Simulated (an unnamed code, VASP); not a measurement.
## NaH: VASP beside the unnamed code

```
CELL_PARAMETERS angstrom
0.00000 2.39751 2.39751
2.39751 0.00000 2.39751
2.39751 2.39751 0.00000
ATOMIC_POSITIONS crystal
Na 0.00000 0.00000 0.00000
H 0.50000 0.50000 0.50000
```

Alike in both runs: task single point; functional PBEsol; k mesh 6 × 6 × 6; no spin polarisation.

|  | VASP | unnamed code |
| --- | --- | --- |
| version | VASP 6.6.1 | unnamed code |
| potentials or method | VASP PAW PBE potentials, release 64 (Na_pv, H) | plane waves |
| plane-wave cutoff (eV) | 500 | 420 |
| occupations | gaussian, width 0.01 eV | fixed |
| valence electrons in the cell | 8 | 10 |

The unnamed code gave:

```
gap on the k mesh at the Fermi level (eV) : 3.65
pressure (GPa)                            : 0.0
```

Question: What did VASP give for the same quantities?

Answer: gap on the k mesh at the Fermi level (eV): 3.65; pressure (GPa): -0.1.

VASP's potentials were made for PBE, not for PBEsol. VASP's potentials hold 8 valence electrons a cell and the unnamed code's 10, so a difference there can come from the potentials and not from the codes.

How long it took:

|  | VASP | unnamed code |
| --- | --- | --- |
| wall time | not given | 0.8 s |
| run on | 1 core | 4 threads |
| processor | Intel Xeon 8259CL | not recorded |
| launch command | `mpirun -np 1 vasp_std > vasp.out` | `dft run input.yaml --threads 4 --pin off --max-ram 3686MiB --backend cpu --events-out ev --progress --plain --runs-dir out` |

Each time is that of a single run on a host shared with other jobs, which can slow it. A run may also have computed things that aren't shown. The unnamed code was a development build. These times show the scale of the cost.
